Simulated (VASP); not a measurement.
Set up this calculation in VASP 6.6.1, as the native input.

* Task: single point
* Functional: PBE
* Potentials or basis: VASP PAW PBE potentials, release 64 (Be, Cd, Te)
* Cutoff: 600 eV
* k mesh: 4 × 4 × 4
* Occupations: gaussian, width 0.2 eV
* Spin: no spin polarisation
* Dipole correction: no
* Further INCAR settings: ALGO = Normal; EDIFF = 1e-06; NBANDS = 37

The structure of BeCd4Te lies in POSCAR:

```
BeCd4Te
1.0
    0.0000000000      4.1456011068      4.1456011068
    4.1456011068      0.0000000000      4.1456011068
    4.1456011068      4.1456011068      0.0000000000
Be Cd Te
1 4 1
Direct
    0.7500000000      0.7500000000      0.7500000000
    0.6284319374      0.1238560209      0.1238560209
    0.1238560209      0.6284319374      0.1238560209
    0.1238560209      0.1238560209      0.6284319374
    0.1238560209      0.1238560209      0.1238560209
    0.5000000000      0.5000000000      0.5000000000
```

The cell was generated, and may not be a known phase.

One way to write it, as run:

INCAR

```
PREC = Accurate ; ENCUT = 600
EDIFF = 1E-6 ; ISMEAR = 0
SIGMA = 0.2 ; LREAL = False
LASPH = True ; NELM = 120
ALGO = Normal ; ISIF = 2
LWAVE = False ; LCHARG = False
GGA = PE ; NBANDS = 37
GGA_COMPAT = False
```

KPOINTS

```
regular mesh
0
Gamma
  4 4 4
```

Potentials or basis: VASP PAW PBE potentials, release 64 (Be, Cd, Te).

Command:

```sh
$ cat potpaw_PBE.64/Be/POTCAR potpaw_PBE.64/Cd/POTCAR potpaw_PBE.64/Te/POTCAR > POTCAR
$ mpirun -np 1 vasp_std > vasp.out
```

It gave:

```
Pressure               : 0.1 GPa
Largest force          : 0.048 eV/Å
Band gap on the k mesh : zero (bands 28 and 29 overlap by 1.64 eV)
```

Caveat: spin-orbit coupling is left out, which moves the levels of the heavy elements.

It took 39 s on 1 thread of Intel Xeon 8481C, on a shared host, peak memory 0.34 GiB.
